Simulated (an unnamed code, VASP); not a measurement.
# TiN: VASP beside the unnamed code

```
CELL_PARAMETERS angstrom
0.00000 2.08589 2.08589
2.08589 0.00000 2.08589
2.08589 2.08589 0.00000
ATOMIC_POSITIONS crystal
Ti 0.00000 0.00000 0.00000
N 0.50000 0.50000 0.50000
```

Alike in both runs: functional LDA; k mesh 18 × 18 × 18; occupations gaussian, width 0.1 eV; no spin polarisation.

The unnamed code relaxed the structure, and its values are those at the end. VASP's run is a single point on that final structure, the one shown.

```csv
,VASP,unnamed code
version,VASP 6.6.1,unnamed code
potentials or method,"VASP PAW LDA potentials, release 64 (Ti_sv, N), cutoff 600 eV","scalar-relativistic, plane waves, PAW"
valence electrons in the cell,17,17
```

VASP gave:

```
gap on the k mesh at the Fermi level (eV) : none
pressure (GPa)                            : 1.0
```

Problem. Which values does the unnamed code return?

Solution. gap on the k mesh at the Fermi level (eV): none; pressure (GPa): 0.0.

LDA's correlation is that of Perdew and Zunger in VASP and of Perdew and Wang (1992) in the unnamed code. A gap of «none» marks a metal or a gap that the smearing closes.

How long it took:

|  | VASP | unnamed code |
| --- | --- | --- |
| wall time | not given | 4.1 s |
| run on | 1 core | 4 threads |
| processor | Intel Xeon Platinum 8488C (Sapphire Rapids) | Arm Neoverse V1 |
| launch command | `mpirun -np 1 vasp_std > vasp.out` | `dft run input.yaml --threads 4 --pin off --max-ram 11264MiB --backend cpu --events-out ev --progress --plain --runs-dir out` |

Each time is that of a single run on a shared host, so it is rough. The unnamed code's time covers its whole relaxation, of 4 steps. The unnamed code was a development build.
